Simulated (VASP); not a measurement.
A run of VASP 6.6.1 is set up as follows.

INCAR

```
SYSTEM = As
PREC     = Accurate       ! precision mode
ENCUT    = 500            ! plane-wave cutoff, eV
EDIFF    = 1E-6           ! SCF threshold, eV
ISMEAR   = -1             ! smearing method
SIGMA    = 0.05           ! smearing width, eV
LREAL    = .FALSE.        ! projectors in reciprocal space
LASPH    = .TRUE.         ! aspherical terms in the spheres
NELM     = 120            ! most SCF steps
ALGO     = Normal         ! electronic algorithm
ISIF     = 2              ! what is computed and relaxed
LWAVE    = .FALSE.        ! write WAVECAR
LCHARG   = .FALSE.        ! write CHGCAR
NBANDS   = 12             ! bands
GGA_COMPAT= .FALSE.
```

Contents of KPOINTS:

```
regular mesh
0
G
  10 10 10
  0 0 0
```

POSCAR

```
As
1.0
    1.8902240000      1.0913210000      3.3693110000
   -1.8902240000      1.0913210000      3.3693110000
    0.0000000000     -2.1826420000      3.3693110000
As
2
Direct
    0.2302190000      0.2302190000      0.2302190000
    0.7697810000      0.7697810000      0.7697810000
```

Potentials or basis: VASP PAW LDA potentials, release 64 (As).

Run with:

```bash
$ cat potpaw_LDA.64/As/POTCAR > POTCAR
$ mpirun -np 1 vasp_std > vasp.out
```

Q: What does it give for the largest force?

A: 0.054 eV/Å.

Q: Predict the pressure.

A: -1.3 GPa.

Q: What does it give for the band gap on the k mesh?

A: Zero (bands 5 and 6 overlap by 0.24 eV).

Forces on the atoms (eV/Å):
```
As   0.000  0.000 -0.054
As   0.000  0.000  0.054
```

The LDA single point behind this (2 atoms in its input) needed 34 s of wall time on one MPI rank of Intel Xeon (Emerald Rapids). The host was shared with other jobs.
